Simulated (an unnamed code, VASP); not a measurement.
**Two plane-wave programs on Zr**

```
Zr
1.0
     3.18613    0.00000    0.00000
    -1.59307    2.75927    0.00000
     0.00000    0.00000    5.11153
Zr
2
Direct
  0.33333 0.66667 0.25000
  0.66667 0.33333 0.75000
```

Alike in both runs: functional PBEsol; k mesh 18 × 18 × 8; occupations gaussian, width 0.1 eV; no spin polarisation.

The unnamed code relaxed the structure, and its values are those at the end. VASP's run is a single point on that final structure, the one shown.

```csv
,VASP,unnamed code
version,VASP 6.6.1,unnamed code
potentials or method,"VASP PAW PBE potentials, release 64 (Zr_sv)","scalar-relativistic, plane waves, PAW"
plane-wave cutoff (eV),520,420
valence electrons in the cell,24,24
```

VASP gave:

- gap on the k mesh at the Fermi level (eV): none
- pressure (GPa): 0.1

Problem. Which values does the unnamed code return?

Solution. gap on the k mesh at the Fermi level (eV): none; pressure (GPa): 0.0.

VASP's potentials were made for PBE, not for PBEsol. A gap of «none» marks a metal or a gap that the smearing closes.

Time and hardware:

- unnamed code: 23 s of wall time on 1 thread of an Arm Neoverse V2, started by `dft run input.yaml --threads 1 --pin off --max-ram 2560MiB --backend cpu --events-out ev --progress --plain --runs-dir out`.

Each time is that of a single run on a host shared with other jobs, which can slow it. The unnamed code's time covers its whole relaxation, of 4 steps. The unnamed code was a development build. These times show the scale of the cost.
